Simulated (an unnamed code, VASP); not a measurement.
**Bi2Te3: VASP beside the unnamed code**

Contents of INCAR:

```
ALGO = Normal
EDIFF = 1E-6
EDIFFG = -0.04
ENCUT = 600
GGA = PE
IBRION = 2
ISIF = 3
ISMEAR = 0
LASPH = T
LCHARG = F
LREAL = F
LWAVE = F
NELM = 60
NSW = 90
PREC = Accurate
SIGMA = 0.1
```

The input KPOINTS:

```
k-points
0
Gamma
  4 4 4
```

POSCAR

```
Bi2Te3
1.0
    5.5670614800      0.0000000000      0.0000000000
    0.0000000000      5.5670614800      0.0000000000
    0.0000000000      0.0000000000      5.5670614800
Bi Te
2 3
Direct
    0.0000000000      0.0000000000      0.0000000000
    0.5000000000      0.5000000000      0.5000000000
    0.0000000000      0.5000000000      0.5000000000
    0.5000000000      0.0000000000      0.5000000000
    0.5000000000      0.5000000000      0.0000000000
```

Input for the unnamed code:

```yaml
crystal:
  lattice:
    - [5.56706148, 0.0, 0.0]
    - [0.0, 5.56706148, 0.0]
    - [0.0, 0.0, 5.56706148]
  atoms:
    - { symbol: Bi, position: [0.0, 0.0, 0.0] }
    - { symbol: Bi, position: [0.5, 0.5, 0.5] }
    - { symbol: Te, position: [0.0, 0.5, 0.5] }
    - { symbol: Te, position: [0.5, 0.0, 0.5] }
    - { symbol: Te, position: [0.5, 0.5, 0.0] }
basis:
  ecutwfc: 420
kpoints:
  mp_grid: { grid: [4, 4, 4] }
hamiltonian:
  xc: pbe
scf:
  occupations: { method: gaussian, width: 0.1 }
  lower_state_search: "off"
output:
  forces: true
  stress: true
  eigenvalues: true
relax:
  adjacent_minimum: "off"
  f_tol: 0.04
  max_steps: 70
  cell: { stress_tol: 0.4 }
```

Alike in both runs: task relaxation of cell and atoms; functional PBE; k mesh 4 × 4 × 4; occupations gaussian, width 0.1 eV; no spin polarisation.

|  | VASP | unnamed code |
| --- | --- | --- |
| version | VASP 6.6.1 | unnamed code |
| potentials or method | VASP PAW PBE potentials, release 64 (Bi_d, Te) | scalar-relativistic, plane waves, PAW |
| plane-wave cutoff (eV) | 600 | 420 |
| valence electrons in the cell | 48 | 78 |

The unnamed code gave:

- gap on the k mesh at the Fermi level, each at its own relaxed structure (eV): none
- relaxed volume (Å³/atom): 39.80
- relaxed length of the cell vector where the two differ most in proportion (Å): 5.838

Question: What did VASP give for the same quantities?

Answer: gap on the k mesh at the Fermi level, each at its own relaxed structure (eV): none; relaxed volume (Å³/atom): 40.09; relaxed length of the cell vector where the two differ most in proportion (Å): 5.853.

A gap of «none» marks a metal or a gap that the smearing closes. VASP's potentials hold 48 valence electrons a cell and the unnamed code's 78, so a difference there can come from the potentials and not from the codes.

Spin-orbit coupling is off throughout. Noted on VASP's run: the volume moved by over 15 %.

Time and hardware:

|  | VASP | unnamed code |
| --- | --- | --- |
| wall time | not given | 11 s |
| run on | 1 core | 1 thread |
| processor | Intel Xeon 6975P-C (Granite Rapids) | Intel Xeon 6975P-C (Granite Rapids) |
| launch command | `mpirun -np 1 vasp_std > vasp.out` | `dft run input.yaml --threads 1 --pin off --max-ram 2048MiB --backend cpu --events-out ev --progress --plain --runs-dir out` |

Each run was timed once on a host shared with other jobs, which can slow it. The unnamed code's time covers its whole relaxation, of 3 steps. The unnamed code was a development build. These times show the scale of the cost.
